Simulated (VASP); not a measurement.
# LiF (F-43m) in VASP: notebook

LiF is run at these levels: LDA; tasks: single point.

Program: VASP 6.6.1. These are calculated values, not measurements. Logs are shortened: lines on timing, memory, paths and dates and some standing lists are left out, and cuts for length are marked.

## Step 1: The cell of the first run

The structure is cubic, space group F-43m (No. 216). The conventional cell has a = 4.289 Å, b = 4.289 Å, c = 4.289 Å, α = 90.00°, β = 90.00°, γ = 90.00°. Within 2.5 Å of Li (site symmetry -43m) lie 4 F at 1.86 Å. F (site symmetry -43m) has 4 Li at 1.86 Å within 2.5 Å.

## Step 2: Single point, LDA

Input file INCAR:

```
SYSTEM = LiF
ALGO = Normal ; EDIFF = 1E-6
ENCUT = 750 ; GGA = CA
GGA_COMPAT = .False. ; ISIF = 2
ISMEAR = 0 ; LASPH = .True.
LCHARG = .False. ; LREAL = .False.
LWAVE = .False. ; NBANDS = 12
NELM = 120 ; PREC = Accurate
SIGMA = 0.01
```

Input file KPOINTS:

```
k-points
0
Gamma
  4 4 4
  0 0 0
```

Input file POSCAR:

```
LiF
1.0
    0.0000000000      2.1446105498      2.1446105498
    2.1446105498      0.0000000000      2.1446105498
    2.1446105498      2.1446105498      0.0000000000
Li F
1 1
Direct
    0.0000000000      0.0000000000      0.0000000000
    0.2500000000      0.2500000000      0.2500000000
```

Potentials or basis: VASP PAW LDA potentials, release 64 (Li_sv, F).

Started as:

```
$ cat potpaw_LDA.64/Li_sv/POTCAR potpaw_LDA.64/F/POTCAR > POTCAR
$ mpirun -np 1 vasp_std > vasp.out
```

OUTCAR:

```text
SYSTEM = LiF
   EDIFF = 1E-6
   ENCUT = 750
   GGA = CA
   ISIF = 2
   ISMEAR = 0
   LASPH = .True.
   LREAL = .False.
   NELM = 120
   PREC = Accurate

 ion  position               nearest neighbor table
   1  0.000  0.000  0.000-   2 1.86   2 1.86   2 1.86   2 1.86
   2  0.250  0.250  0.250-   1 1.86   1 1.86   1 1.86   1 1.86

  LATTYP: Found a face centered cubic cell.
 ALAT       =     4.2892210996

  Lattice vectors:

 A1 = (   0.0000000000,   2.1446105498,   2.1446105498)
 A2 = (   2.1446105498,   0.0000000000,   2.1446105498)
 A3 = (   2.1446105498,   2.1446105498,   0.0000000000)

Analysis of symmetry for initial positions (statically):
=====================================================================
 Subroutine PRICEL returns:
 Original cell was already a primitive cell.

 Routine SETGRP: Setting up the symmetry group for a
 face centered cubic supercell.

 Subroutine GETGRP returns: Found 24 space group operations
 (whereof 24 operations were pure point group operations)
 out of a pool of 48 trial point group operations.

The static configuration has the point symmetry T_d .

Analysis of symmetry for dynamics (positions and initial velocities):
=====================================================================
 Subroutine PRICEL returns:
 Original cell was already a primitive cell.

 Routine SETGRP: Setting up the symmetry group for a
 face centered cubic supercell.

 Subroutine GETGRP returns: Found 24 space group operations
 (whereof 24 operations were pure point group operations)
 out of a pool of 48 trial point group operations.

The dynamic configuration has the point symmetry T_d .

 Subroutine INISYM returns: Found 24 space group operations
 (whereof 24 operations are pure point group operations),
 and found     1 'primitive' translations

----------------------------------------------------------------------------------------

                                     Primitive cell

  volume of cell :      19.7276

  direct lattice vectors                    reciprocal lattice vectors
     0.000000000  2.144610550  2.144610550    -0.233142563  0.233142563  0.233142563
     2.144610550  0.000000000  2.144610550     0.233142563 -0.233142563  0.233142563
     2.144610550  2.144610550  0.000000000     0.233142563  0.233142563 -0.233142563

  length of vectors
     3.032937326  3.032937326  3.032937326     0.403814764  0.403814764  0.403814764

  position of ions in fractional coordinates (direct lattice)
     0.000000000  0.000000000  0.000000000
     0.250000000  0.250000000  0.250000000

  ion indices of the primitive-cell ions
   primitive index   ion index
                 1           1
                 2           2

----------------------------------------------------------------------------------------

 KPOINTS: k-points

Automatic generation of k-mesh.
 Grid dimensions read from file:
 generate k-points for:    4    4    4

 Generating k-lattice:

  Cartesian coordinates                     Fractional coordinates (reciprocal lattice)
    -0.058285641  0.058285641  0.058285641     0.250000000  0.000000000  0.000000000
     0.058285641 -0.058285641  0.058285641     0.000000000  0.250000000  0.000000000
     0.058285641  0.058285641 -0.058285641     0.000000000  0.000000000  0.250000000

  Length of vectors
     0.100953691  0.100953691  0.100953691

  Shift w.r.t. Gamma in fractional coordinates (k-lattice)
     0.000000000  0.000000000  0.000000000

 Subroutine IBZKPT returns following result:
 ===========================================

 Found      8 irreducible k-points:

 Following reciprocal coordinates:
            Coordinates               Weight
  0.000000  0.000000  0.000000      1.000000
  0.250000  0.000000  0.000000      8.000000
  0.500000  0.000000  0.000000      4.000000
  0.250000  0.250000  0.000000      6.000000
  0.500000  0.250000  0.000000     24.000000
 -0.250000  0.250000  0.000000     12.000000
  0.500000  0.500000  0.000000      3.000000
 -0.250000  0.500000  0.250000      6.000000
   k-points           NKPTS =      8   k-points in BZ     NKDIM =      8   number of bands    NBANDS=     12
   number of dos      NEDOS =    301   number of ions     NIONS =      2
   total plane-waves  NPLWV =  21952
   dimension x,y,z NGX =    28 NGY =   28 NGZ =   28
   dimension x,y,z NGXF=    56 NGYF=   56 NGZF=   56
   ions per type =               1   1
   NGX,Y,Z   is equivalent  to a cutoff of  15.35, 15.35, 15.35 a.u.
   NGXF,Y,Z  is equivalent  to a cutoff of  30.70, 30.70, 30.70 a.u.
 SYSTEM =  LiF
   PREC   = accura    normal or accurate (medium, high low for compatibility)
   ISTART =      0    job   : 0-new  1-cont  2-samecut
   ICHARG =      2    charge: 1-file 2-atom 10-const
   ISPIN  =      1    spin polarized calculation?
   LNONCOLLINEAR =      F non collinear calculations
   LSORBIT =      F    spin-orbit coupling
   LASPH  =      T    aspherical Exc in radial PAW
   ENCUT  =  750.0 eV  55.12 Ry    7.42 a.u.   6.77  6.77  6.77*2*pi/ulx,y,z
   NELM   =    120;   NELMIN=  2; NELMDL= -5     # of ELM steps
   EDIFF  = 0.1E-05   stopping-criterion for ELM
   LREAL  =      F    real-space projection
   EDIFFG = 0.1E-04   stopping-criterion for IOM
   NSW    =      0    number of steps for IOM
   IBRION =     -1    ionic relax: 0-MD 1-quasi-New 2-CG
   NFREE  =      0    steps in history (QN), initial steepest desc. (CG)
   ISIF   =      2    stress and relaxation
   ISYM   =      2    0-nonsym 1-usesym 2-fastsym
   POTIM  = 0.5000    time-step for ionic-motion
   TEBEG  =    0.0;   TEEND  =   0.0 temperature during run
   PSTRESS=    0.0 pullay stress
   NELECT =      10.0000    total number of electrons
   NUPDOWN=      -1.0000    fix difference up-down
   EMIN   =  10.00;   EMAX   =-10.00  energy-range for DOS
   EFERMI =   0.00;   METHOD = LEGACY
   ISMEAR =     0;   SIGMA  =   0.01  broadening in eV -4-tet -1-fermi 0-gaus
   EFERMI_NEDOS =   21; number of points for ismear=-14 and -15
   IALGO  =     38    algorithm
   IMIX   =      4    mixing-type and parameters
     AMIX     =   0.40;   BMIX     =  1.00
     AMIX_MAG =   1.60;   BMIX_MAG =  1.00
  volume/ion in A,a.u.               =       9.86        66.56
  Fermi-wavevector in a.u.,A,eV,Ry     =   1.305318  2.466694 23.182363  1.703856
  Thomas-Fermi vector in A             =   2.436195
   LORBIT       =      0    0 simple, 1 ext, 2 COOP (PROOUT), +10 PAW based schemes
   GGA     = CA    functional components
   LHFCALC =     F    Hartree Fock is set to
   AEXX    =    0.0000 exact exchange contribution
   IVDW    =     0    specifies the selected vdW correction
   LEPSILON=     F    determine dielectric tensor
   LRPA    =     F    only Hartree local field effects (RPA)
 non-spin polarized calculation
 Gauss-broadening in eV      SIGMA  =   0.01
  energy-cutoff  :      750.00
  volume of cell :       19.73
 maximum number of plane-waves:       941
   NGX = 13   NGY = 13   NGZ = 13

 number of electron      10.0000003 magnetization

 Free energy of the ion-electron system (eV)
  ---------------------------------------------------
  ext. energy  EPLUGINS =         0.00000000
  ---------------------------------------------------
  free energy    TOTEN  =       -10.37638734 eV

  energy without entropy =      -10.37638734  energy(sigma->0) =      -10.37638734

 E-fermi :  -2.7555     XC(G=0):  -9.5763

 val. band max:       -2.8456862626   @ k =   0.0000   0.0000   0.0000
 cond. band min:       4.7533001099   @ k =   0.0000   0.0000   0.0000
 fundamental gap:      7.5989863724
 Fermi energy:        -2.7555162383

 k-point     1 :       0.0000    0.0000    0.0000
  band No.  band energies     occupation
      1     -42.0288      2.00000
      2     -21.7556      2.00000
      3      -2.8457      2.00000
      4      -2.8457      2.00000
      5      -2.8457      2.00000
      6       4.7533      0.00000
      7      16.1782      0.00000
      8      16.1782      0.00000
      9      16.1782      0.00000
     10      24.8605      0.00000
     11      24.8605      0.00000
     12      24.8605      0.00000

 k-point     2 :       0.2500    0.0000    0.0000
  band No.  band energies     occupation
      1     -42.0062      2.00000
      2     -21.6634      2.00000
      3      -3.9647      2.00000
      4      -2.9840      2.00000
      5      -2.9840      2.00000
      6       6.3222      0.00000
      7      14.5482      0.00000
      8      16.2574      0.00000
      9      16.2574      0.00000
     10      22.5729      0.00000
     11      22.5729      0.00000
     12      22.9665      0.00000

 k-point     3 :       0.5000    0.0000    0.0000
  band No.  band energies     occupation
      1     -41.9835      2.00000
      2     -21.5650      2.00000
      3      -4.9203      2.00000
      4      -3.1155      2.00000
      5      -3.1155      2.00000
      6       8.7440      0.00000
      7      11.7792      0.00000
      8      15.8359      0.00000
      9      15.8359      0.00000
     10      23.0661      0.00000
     11      23.3855      0.00000
     12      23.3855      0.00000

 k-point     4 :       0.2500    0.2500    0.0000
  band No.  band energies     occupation
      1     -41.9987      2.00000
      2     -21.6346      2.00000
      3      -3.7371      2.00000
      4      -3.2744      2.00000
      5      -3.2744      2.00000
      6       6.4039      0.00000
      7      15.8304      0.00000
      8      16.0010      0.00000
      9      16.0010      0.00000
     10      17.0889      0.00000
     11      26.4515      0.00000
     12      28.2685      0.00000

 k-point     5 :       0.5000    0.2500    0.0000
  band No.  band energies     occupation
      1     -41.9763      2.00000
      2     -21.5370      2.00000
      3      -4.5390      2.00000
      4      -3.5288      2.00000
      5      -3.4072      2.00000
      6       8.3259      0.00000
      7      12.0385      0.00000
      8      16.0374      0.00000
      9      16.0872      0.00000
     10      18.9596      0.00000
     11      26.0783      0.00000
     12      26.2925      0.00000

 k-point     6 :      -0.2500    0.2500    0.0000
  band No.  band energies     occupation
      1     -41.9837      2.00000
      2     -21.5677      2.00000
      3      -4.4785      2.00000
      4      -3.5503      2.00000
      5      -3.1256      2.00000
      6       8.1955      0.00000
      7      12.2035      0.00000
      8      15.7294      0.00000
      9      16.4667      0.00000
     10      21.1810      0.00000
     11      21.9519      0.00000
     12      27.1970      0.00000

 k-point     7 :       0.5000    0.5000    0.0000
  band No.  band energies     occupation
      1     -41.9691      2.00000
      2     -21.5101      2.00000
      3      -4.2915      2.00000
      4      -3.6821      2.00000
      5      -3.6821      2.00000
      6       7.3131      0.00000
      7      12.7328      0.00000
      8      16.2280      0.00000
      9      16.2280      0.00000
     10      18.4522      0.00000
     11      23.5776      0.00000
     12      31.5282      0.00000

 k-point     8 :      -0.2500    0.5000    0.2500
  band No.  band energies     occupation
      1     -41.9690      2.00000
      2     -21.5050      2.00000
      3      -4.3645      2.00000
      4      -3.8657      2.00000
      5      -3.6268      2.00000
      6       8.8406      0.00000
      7      12.3582      0.00000
      8      13.5617      0.00000
      9      17.0119      0.00000
     10      19.7426      0.00000
     11      25.7515      0.00000
     12      26.7390      0.00000

------------------------ aborting loop because EDIFF is reached ----------------------------------------

  FORCE on cell =-STRESS in cart. coord.  units (eV):
  Direction    XX          YY          ZZ          XY          YZ          ZX
  --------------------------------------------------------------------------------------
  -------------------------------------------------------------------------------------
  Total       -0.4691204     -0.4691204     -0.4691204      0.0000000      0.0000000      0.0000000
  in kB      -38.0995295    -38.0995295    -38.0995295      0.0000000      0.0000000      0.0000000
  external PRESSURE =     -38.0995295 kB  Pullay stress =       0.0000000 kB

 VOLUME and BASIS-vectors are now :
 -----------------------------------------------------------------------------
  energy-cutoff  :      750.00
  volume of cell :       19.73
      direct lattice vectors                 reciprocal lattice vectors
     0.000000000  2.144610550  2.144610550    -0.233142563  0.233142563  0.233142563
     2.144610550  0.000000000  2.144610550     0.233142563 -0.233142563  0.233142563
     2.144610550  2.144610550  0.000000000     0.233142563  0.233142563 -0.233142563

 POSITION                                       TOTAL-FORCE (eV/Angst)
 -----------------------------------------------------------------------------------
      0.00000      0.00000      0.00000        -0.000000     -0.000000     -0.000000
      1.07231      1.07231      1.07231         0.000000      0.000000      0.000000
 -----------------------------------------------------------------------------------
    total drift:                                0.000000      0.000000      0.000000

  FREE ENERGIE OF THE ION-ELECTRON SYSTEM (eV)
  ---------------------------------------------------
  free  energy   TOTEN  =       -10.3763873397 eV

  energy  without entropy=      -10.3763873397  energy(sigma->0) =      -10.37638734
```

Run time: 6.2 s. Hardware: 1 thread of Intel Xeon Platinum 8375C at 2.90GHz (Ice Lake), shared host; peak memory 0.12 GiB.

Results:

```
Free energy            : -10.3764 eV
Pressure               : -3.8 GPa
Band gap on the k mesh : 7.60 eV, direct
```

Levels at points of the mesh, in eV from the valence-band top:
| k point | band 2 | band 3 | band 4 | band 5 | band 6 | band 7 | band 8 | band 9 |
| --- | --- | --- | --- | --- | --- | --- | --- | --- |
| (0.00, 0.00, 0.00) | -18.91 | 0.00 | 0.00 | 0.00 | 7.60 | 19.02 | 19.02 | 19.02 |
| (0.50, 0.00, 0.00) | -18.72 | -2.07 | -0.27 | -0.27 | 11.59 | 14.62 | 18.68 | 18.68 |
| (0.50, 0.50, 0.00) | -18.66 | -1.45 | -0.84 | -0.84 | 10.16 | 15.58 | 19.07 | 19.07 |

Caveat: the k points lie up to 0.63 Å⁻¹ apart. Expect the measured gap to be larger: semilocal functionals such as LDA lack the derivative discontinuity.

(Part 1 of 2 ends here.)
